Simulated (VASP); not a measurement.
# TiSeS in VASP: a series of runs

The runs below take TiSeS through single point, with PBE.

All numbers are computed with VASP 6.6.1; they aren't measurements. Logs are shortened: lines on timing, memory, paths and dates and some standing lists are left out, and cuts for length are marked.

### Step 1. The cell of the first run

The cell holds a slab with vacuum, 3 atoms: a = 3.488 Å, b = 3.488 Å, c = 30.302 Å, α = 90.00°, β = 90.00°, γ = 120.00°.

### Step 2. Single point, PBE

Input file INCAR:

```
SYSTEM = TiSeS
PREC     = Accurate       ! precision mode
ENCUT    = 400            ! plane-wave cutoff, eV
EDIFF    = 1E-6           ! SCF threshold, eV
ISMEAR   = -1             ! smearing method
SIGMA    = 0.001          ! smearing width, eV
LREAL    = .False.        ! projectors in reciprocal space
LASPH    = .True.         ! aspherical terms in the spheres
NELM     = 120            ! most SCF steps
ALGO     = Normal         ! electronic algorithm
ISIF     = 2              ! what is computed and relaxed
LWAVE    = .False.        ! write WAVECAR
LCHARG   = .False.        ! write CHGCAR
LDIPOL   = .True.       
IDIPOL   = 3            
DIPOL    = 0.5 0.5 0.297
GGA      = PE             ! functional
NBANDS   = 19             ! bands
GGA_COMPAT= .False.      
NELMDL   = -8
```

Input file KPOINTS:

```
Automatic mesh
0
Gamma
  6 6 1
  0 0 0
```

Input file POSCAR:

```
TiSeS
1.0
    3.4883652942      0.0000000000      0.0000000000
   -1.7441826471      3.0210129625      0.0000000000
    0.0000000000      0.0000000000     30.3017340928
Ti S Se
1 1 1
Direct
    0.0000000000      0.0000000000      0.2999496141
    0.3333333333      0.6666666667      0.3436944745
    0.6666666667      0.3333333333      0.2473940256
```

Potentials or basis: VASP PAW PBE potentials, release 64 (Ti_sv, S, Se).

Command:

```sh
> cat potpaw_PBE.64/Ti_sv/POTCAR potpaw_PBE.64/S/POTCAR potpaw_PBE.64/Se/POTCAR > POTCAR
> mpirun -np 1 vasp_std > vasp.out
```

OUTCAR:

```text
SYSTEM = TiSeS
   PREC = Accurate
   ENCUT = 400
   EDIFF = 1E-6
   ISMEAR = -1
   LREAL = .False.
   LASPH = .True.
   NELM = 120
   ISIF = 2
   GGA = PE
   NELMDL = -8

 ion  position               nearest neighbor table
   1  0.000  0.000  0.300-   2 2.41   2 2.41   2 2.41   3 2.57   3 2.57   3 2.57
   2  0.333  0.667  0.344-   1 2.41   1 2.41   1 2.41
   3  0.667  0.333  0.247-   1 2.57   1 2.57   1 2.57

  LATTYP: Found a hexagonal cell.
 ALAT       =     3.4883652942
 C/A-ratio  =     8.6865140366

  Lattice vectors:

 A1 = (   3.4883652942,   0.0000000000,   0.0000000000)
 A2 = (  -1.7441826471,   3.0210129625,   0.0000000000)
 A3 = (   0.0000000000,   0.0000000000,  30.3017340928)

Analysis of symmetry for initial positions (statically):
=====================================================================
 Subroutine PRICEL returns:
 Original cell was already a primitive cell.

 Routine SETGRP: Setting up the symmetry group for a
 hexagonal supercell.

 Subroutine GETGRP returns: Found  6 space group operations
 (whereof  6 operations were pure point group operations)
 out of a pool of 24 trial point group operations.

The static configuration has the point symmetry C_3v.

Analysis of symmetry for dynamics (positions and initial velocities):
=====================================================================
 Subroutine PRICEL returns:
 Original cell was already a primitive cell.

 Routine SETGRP: Setting up the symmetry group for a
 hexagonal supercell.

 Subroutine GETGRP returns: Found  6 space group operations
 (whereof  6 operations were pure point group operations)
 out of a pool of 24 trial point group operations.

The dynamic configuration has the point symmetry C_3v.

 Subroutine INISYM returns: Found  6 space group operations
 (whereof  6 operations are pure point group operations),
 and found     1 'primitive' translations

----------------------------------------------------------------------------------------

                                     Primitive cell

  volume of cell :     319.3317

  direct lattice vectors                    reciprocal lattice vectors
     3.488365294  0.000000000  0.000000000     0.286667225  0.165507400  0.000000000
    -1.744182647  3.021012962  0.000000000     0.000000000  0.331014799  0.000000000
     0.000000000  0.000000000 30.301734093     0.000000000  0.000000000  0.033001412

  length of vectors
     3.488365294  3.488365294 30.301734093     0.331014799  0.331014799  0.033001412

  position of ions in fractional coordinates (direct lattice)
     0.000000000  0.000000000  0.299949614
     0.333333333  0.666666667  0.343694474
     0.666666667  0.333333333  0.247394026

  ion indices of the primitive-cell ions
   primitive index   ion index
                 1           1
                 2           2
                 3           3

----------------------------------------------------------------------------------------

 KPOINTS: Automatic mesh

Automatic generation of k-mesh.
 Grid dimensions read from file:
 generate k-points for:    6    6    1

 Generating k-lattice:

  Cartesian coordinates                     Fractional coordinates (reciprocal lattice)
     0.047777871  0.027584567  0.000000000     0.166666667  0.000000000  0.000000000
     0.000000000  0.055169133  0.000000000     0.000000000  0.166666667  0.000000000
     0.000000000  0.000000000  0.033001412     0.000000000  0.000000000  1.000000000

  Length of vectors
     0.055169133  0.055169133  0.033001412

  Shift w.r.t. Gamma in fractional coordinates (k-lattice)
     0.000000000  0.000000000  0.000000000

 Subroutine IBZKPT returns following result:
 ===========================================

 Found      7 irreducible k-points:

 Following reciprocal coordinates:
            Coordinates               Weight
  0.000000  0.000000  0.000000      1.000000
  0.166667  0.000000  0.000000      6.000000
  0.333333  0.000000  0.000000      6.000000
  0.500000 -0.000000  0.000000      3.000000
  0.166667  0.166667  0.000000      6.000000
  0.333333  0.166667  0.000000     12.000000
  0.333333  0.333333  0.000000      2.000000
   k-points           NKPTS =      7   k-points in BZ     NKDIM =      7   number of bands    NBANDS=     19
   number of dos      NEDOS =    301   number of ions     NIONS =      3
   total plane-waves  NPLWV = 115200
   dimension x,y,z NGX =    24 NGY =   24 NGZ =  200
   dimension x,y,z NGXF=    48 NGYF=   48 NGZF=  400
   ions per type =               1   1   1
   NGX,Y,Z   is equivalent  to a cutoff of  11.44, 11.44, 10.97 a.u.
   NGXF,Y,Z  is equivalent  to a cutoff of  22.88, 22.88, 21.95 a.u.
 SYSTEM =  TiSeS
   PREC   = accura    normal or accurate (medium, high low for compatibility)
   ISTART =      0    job   : 0-new  1-cont  2-samecut
   ICHARG =      2    charge: 1-file 2-atom 10-const
   ISPIN  =      1    spin polarized calculation?
   LNONCOLLINEAR =      F non collinear calculations
   LSORBIT =      F    spin-orbit coupling
   LASPH  =      T    aspherical Exc in radial PAW
   ENCUT  =  400.0 eV  29.40 Ry    5.42 a.u.   5.69  5.69 49.41*2*pi/ulx,y,z
   NELM   =    120;   NELMIN=  2; NELMDL= -8     # of ELM steps
   EDIFF  = 0.1E-05   stopping-criterion for ELM
   LREAL  =      F    real-space projection
   EDIFFG = 0.1E-04   stopping-criterion for IOM
   NSW    =      0    number of steps for IOM
   IBRION =     -1    ionic relax: 0-MD 1-quasi-New 2-CG
   NFREE  =      0    steps in history (QN), initial steepest desc. (CG)
   ISIF   =      2    stress and relaxation
   ISYM   =      2    0-nonsym 1-usesym 2-fastsym
   POTIM  = 0.5000    time-step for ionic-motion
   TEBEG  =    0.0;   TEEND  =   0.0 temperature during run
   PSTRESS=    0.0 pullay stress
   NELECT =      24.0000    total number of electrons
   NUPDOWN=      -1.0000    fix difference up-down
   EMIN   =  10.00;   EMAX   =-10.00  energy-range for DOS
   EFERMI =   0.00;   METHOD = LEGACY
   ISMEAR =    -1;   SIGMA  =   0.00  broadening in eV -4-tet -1-fermi 0-gaus
   EFERMI_NEDOS =   21; number of points for ismear=-14 and -15
   IALGO  =     38    algorithm
   IMIX   =      4    mixing-type and parameters
     AMIX     =   0.40;   BMIX     =  1.00
     AMIX_MAG =   1.60;   BMIX_MAG =  1.00
  volume/ion in A,a.u.               =     106.44       718.32
  Fermi-wavevector in a.u.,A,eV,Ry     =   0.690872  1.305560  6.494126  0.477305
  Thomas-Fermi vector in A             =   1.772364
   LORBIT       =      0    0 simple, 1 ext, 2 COOP (PROOUT), +10 PAW based schemes
   GGA     = PE    functional components
   LHFCALC =     F    Hartree Fock is set to
   AEXX    =    0.0000 exact exchange contribution
   IVDW    =     0    specifies the selected vdW correction
   LEPSILON=     F    determine dielectric tensor
   LRPA    =     F    only Hartree local field effects (RPA)
 non-spin polarized calculation
  energy-cutoff  :      400.00
  volume of cell :      319.33
 maximum number of plane-waves:      5835
 NGX is ok and might be reduce to    24
   NGX = 11   NGY = 11   NGZ = 99

 dipolmoment           0.000000      0.000000     -0.001854 electrons x Angstroem

 number of electron      23.9999987 magnetization

 dipolmoment           0.000000      0.000000      0.005364 electrons x Angstroem

 Free energy of the ion-electron system (eV)
  ---------------------------------------------------
  ext. energy  EPLUGINS =         0.00000000
  ---------------------------------------------------
  free energy    TOTEN  =       -19.07010894 eV

  energy without entropy =      -19.07000286  energy(sigma->0) =      -19.07005590

 E-fermi :  -3.3788     XC(G=0):  -2.2987

 val. band max:       -3.3795270664   @ k =   0.5000  -0.0000   0.0000
 cond. band min:      -3.2504522059   @ k =   0.3333   0.0000   0.0000
 fundamental gap:      0.1290748605
 Fermi energy:        -3.3788339192

 k-point     1 :       0.0000    0.0000    0.0000
  band No.  band energies     occupation
      1     -61.1394      2.00000
      2     -37.3648      2.00000
      3     -37.3508      2.00000
      4     -37.3508      2.00000
      5     -17.1331      2.00000
      6     -16.0224      2.00000
[... 11 lines left out ...]
     18       1.3618      0.00000
     19       1.7292      0.00000

 k-point     2 :       0.1667    0.0000    0.0000
  band No.  band energies     occupation
      1     -61.1371      2.00000
      2     -37.3768      2.00000
      3     -37.3595      2.00000
      4     -37.3567      2.00000
      5     -16.8407      2.00000
      6     -15.9171      2.00000
[... 11 lines left out ...]
     18       1.9173      0.00000
     19       2.1816      0.00000

 k-point     3 :       0.3333    0.0000    0.0000
  band No.  band energies     occupation
      1     -61.1325      2.00000
      2     -37.4281      2.00000
      3     -37.3684      2.00000
      4     -37.3490      2.00000
      5     -16.1525      2.00000
      6     -15.6944      2.00000
[... 11 lines left out ...]
     18       2.5860      0.00000
     19       3.3312      0.00000

 k-point     4 :       0.5000   -0.0000    0.0000
  band No.  band energies     occupation
      1     -61.1302      2.00000
      2     -37.4535      2.00000
      3     -37.3743      2.00000
      4     -37.3438      2.00000
      5     -15.7299      2.00000
      6     -15.5736      2.00000
[... 11 lines left out ...]
     18       2.5583      0.00000
     19       2.6564      0.00000

 k-point     5 :       0.1667    0.1667    0.0000
  band No.  band energies     occupation
      1     -61.1337      2.00000
      2     -37.4103      2.00000
      3     -37.3706      2.00000
      4     -37.3516      2.00000
      5     -16.3436      2.00000
      6     -15.7517      2.00000
[... 11 lines left out ...]
     18       2.7938      0.00000
     19       2.9288      0.00000

 k-point     6 :       0.3333    0.1667    0.0000
  band No.  band energies     occupation
      1     -61.1302      2.00000
      2     -37.4402      2.00000
      3     -37.3877      2.00000
      4     -37.3438      2.00000
      5     -15.7477      2.00000
      6     -15.5709      2.00000
[... 11 lines left out ...]
     18       3.1904      0.00000
     19       3.8695      0.00000

 k-point     7 :       0.3333    0.3333    0.0000
  band No.  band energies     occupation
      1     -61.1289      2.00000
      2     -37.4238      2.00000
      3     -37.4198      2.00000
      4     -37.3413      2.00000
      5     -15.5715      2.00000
      6     -15.4650      2.00000
[... 11 lines left out ...]
     18       3.7312      0.00000
     19       4.3202      0.00000

------------------------ aborting loop because EDIFF is reached ----------------------------------------

 vacuum level on the upper side and lower side of the slab       (xc-potential included)         0.039        -0.051

  FORCE on cell =-STRESS in cart. coord.  units (eV):
  Direction    XX          YY          ZZ          XY          YZ          ZX
  --------------------------------------------------------------------------------------
  -------------------------------------------------------------------------------------
  Total       -0.1281972     -0.1281972      0.7616996      0.0000000      0.0000000      0.0000000
  in kB       -0.6432013     -0.6432013      3.8216618      0.0000000      0.0000000      0.0000000
  external PRESSURE =       0.8450864 kB  Pullay stress =       0.0000000 kB

 VOLUME and BASIS-vectors are now :
 -----------------------------------------------------------------------------
  energy-cutoff  :      400.00
  volume of cell :      319.33
      direct lattice vectors                 reciprocal lattice vectors
     3.488365294  0.000000000  0.000000000     0.286667225  0.165507400  0.000000000
    -1.744182647  3.021012962  0.000000000     0.000000000  0.331014799  0.000000000
     0.000000000  0.000000000 30.301734093     0.000000000  0.000000000  0.033001412

 POSITION                                       TOTAL-FORCE (eV/Angst)
 -----------------------------------------------------------------------------------
      0.00000      0.00000      9.08899         0.000000      0.000000      0.178588
     -0.00000      2.01401     10.41454         0.000000     -0.000000      0.195671
      1.74418      1.00700      7.49647        -0.000000     -0.000000     -0.374260
 -----------------------------------------------------------------------------------
    total drift:                               -0.000000     -0.000000     -0.000237

  FREE ENERGIE OF THE ION-ELECTRON SYSTEM (eV)
  ---------------------------------------------------
  free  energy   TOTEN  =       -19.0701089430 eV

  energy  without entropy=      -19.0700028574  energy(sigma->0) =      -19.07005590

 vacuum level on the upper side and lower side of the slab         2.078         1.986
```

Run time: 76 s. Hardware: 1 thread of Intel Xeon (Emerald Rapids), shared host; peak memory 0.34 GiB.

What came out:

- Free energy: -19.0701 eV
- Largest force: 0.374 eV/Å
- Band gap on the k mesh: zero (bands 12 and 13 overlap by 0.19 eV)

Forces on the atoms (eV/Å):
```
Ti   0.000  0.000  0.179
S    0.000  0.000  0.196
Se   0.000  0.000 -0.374
```

Levels at points of the mesh, in eV from the Fermi level:
```tsv
k point	band 10	band 11	band 12	band 13	band 14	band 15
(0.00, 0.00, 0.00)	-1.54	0.19	0.19	0.33	0.33	0.97
(0.50, 0.00, 0.00)	-2.83	-2.03	-1.31	0.00	1.27	1.61
```

### Step 3. Single point, PBE

Input file INCAR:

```
SYSTEM = TiSeS
PREC = Accurate
ENCUT = 400
EDIFF = 1E-6
ISMEAR = 1
SIGMA = 0.05
LREAL = .False.
LASPH = .True.
NELM = 120
ALGO = Normal
ISIF = 2
LWAVE = .False.
LCHARG = .False.
LDIPOL = .True.
IDIPOL = 3
DIPOL = 0.5 0.5 0.297
GGA = PE
NBANDS = 19
GGA_COMPAT = .False.
NELMDL = -8
```

KPOINTS is that of step 2.

POSCAR is that of step 2.

Potentials or basis: VASP PAW PBE potentials, release 64 (Ti_sv, S, Se).

Command:

```sh
> cat potpaw_PBE.64/Ti_sv/POTCAR potpaw_PBE.64/S/POTCAR potpaw_PBE.64/Se/POTCAR > POTCAR
> mpirun -np 1 vasp_std > vasp.out
```

Run time: 58 s. Hardware: 1 thread of Intel Xeon 8481C, shared host; peak memory 0.34 GiB.

It converged, with:

```
Free energy            : -19.0710 eV
Largest force          : 0.374 eV/Å
Band gap on the k mesh : zero (bands 12 and 13 overlap by 0.19 eV)
```

Forces in eV/Å, atoms in the order of the input:
```
Ti   0.000  0.000  0.178
S    0.000  0.000  0.196
Se   0.000  0.000 -0.374
```

Levels at points of the mesh, in eV from the Fermi level:
```
           k point  band 10  band 11  band 12  band 13  band 14  band 15
(0.00, 0.00, 0.00)    -1.55     0.18     0.18     0.32     0.32     0.96
(0.50, 0.00, 0.00)    -2.84    -2.04    -1.32    -0.01     1.26     1.60
```

### Step 4. Single point, PBE

Input file INCAR:

```
ALGO = Normal
DIPOL = 0.5 0.5 0.297
EDIFF = 1E-6
ENCUT = 400
GGA = PE
GGA_COMPAT = F
IDIPOL = 3
ISIF = 2
ISMEAR = -1
LASPH = T
LCHARG = T
LDIPOL = T
LELF = T
LREAL = F
LVACPOTAV = T
LVHAR = T
LWAVE = F
NBANDS = 19
NELM = 120
NELMDL = -8
PREC = Accurate
SIGMA = 0.02
```

Input file KPOINTS:

```
k-points
0
Gamma
  6 6 1
```

POSCAR is that of step 3.

Command:

```sh
> cat potpaw_PBE.64/Ti_sv/POTCAR potpaw_PBE.64/S/POTCAR potpaw_PBE.64/Se/POTCAR > POTCAR
> mpirun -np 1 vasp_std > vasp.out
```

Wall time 63 s (1 thread of Intel Xeon (Emerald Rapids), shared host); peak memory 0.34 GiB.

The run converged. Its results:

- Free energy: -19.0721 eV
- Largest force: 0.374 eV/Å
- Band gap on the k mesh: zero (bands 12 and 13 overlap by 0.19 eV)

Forces on the atoms (eV/Å):
```
Ti   0.000  0.000  0.179
S    0.000  0.000  0.195
Se   0.000  0.000 -0.374
```

Levels at points of the mesh, in eV from the Fermi level:
| k point | band 8 | band 9 | band 10 | band 11 | band 12 | band 13 | band 14 | band 15 | band 16 | band 17 |
| --- | --- | --- | --- | --- | --- | --- | --- | --- | --- | --- |
| (0.00, 0.00, 0.00) | -2.86 | -2.86 | -1.55 | 0.17 | 0.17 | 0.32 | 0.32 | 0.96 | 3.47 | 3.47 |
| (0.50, 0.00, 0.00) | -4.20 | -2.89 | -2.84 | -2.04 | -1.33 | -0.01 | 1.26 | 1.60 | 3.37 | 3.60 |

### Step 5. Summary

```tsv
smearing	gap on the mesh (eV)	largest force (eV/Å)
fermi-dirac 0.001 eV	none	0.37
methfessel-paxton 0.05 eV	none	0.37
fermi-dirac 0.02 eV	none	0.37
```

Alike in all rows: task single point; level PBE; potentials or basis VASP PAW PBE potentials, release 64 (Ti_sv, S, Se); no spin polarisation; cell as given; k mesh 6 × 6 × 1; cutoff (eV) 400.

Total energies depend on the potentials used, so only differences within one code and one set of settings carry meaning.

The gap in the log of VASP goes by the Fermi energy; the results here count the filled bands.